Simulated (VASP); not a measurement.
**H3Pt: single point with PBE**

H3Pt:

```xyz
4
Lattice="0.0000 2.3732 2.3732 2.3732 0.0000 2.3732 2.3732 2.3732 0.0000" Properties=species:S:1:pos:R:3 pbc="T T T"
H     2.3732    2.3732    2.3732
H     1.1866    1.1866    1.1866
H     3.5598    3.5598    3.5598
Pt    0.0000    0.0000    0.0000
```

- Program: VASP 6.6.1
- Task: single point
- Functional: PBE
- Potentials or basis: VASP PAW PBE potentials, release 64 (H, Pt)
- Cutoff: 500 eV
- k mesh: 6 × 6 × 6
- Occupations: gaussian, width 0.1 eV
- Spin: no spin polarisation
- Dipole correction: no
- Further INCAR settings: ALGO = Normal; EDIFF = 1e-06; NBANDS = 14

```yaml
Pressure: -0.5 GPa
Band_gap_on_the_k_mesh: zero (an odd number of electrons rules out a gap without spin polarisation)
```

Levels at points of the mesh, in eV from the Fermi level:
```
           k point  band 4  band 5  band 6  band 7  band 8  band 9
(0.00, 0.00, 0.00)   -4.54   -3.33   -3.33   -1.04    2.03   10.75
(0.50, 0.00, 0.00)   -4.53   -2.67   -2.67   -0.81   -0.62    7.51
(0.50, 0.50, 0.00)   -2.61   -2.53   -2.53    0.27    3.00    3.90
```

Wall time 6.5 s on 1 thread of Intel Xeon 8481C, with other jobs on the host, peak memory 0.14 GiB.

Caveat: the k points lie up to 0.38 Å⁻¹ apart, too coarse for converged energies and pressures of a metal; spin-orbit coupling is left out, which moves the levels of the heavy elements; an odd number of electrons without spin polarisation forces a metal; a magnetic or distorted state may lie lower.
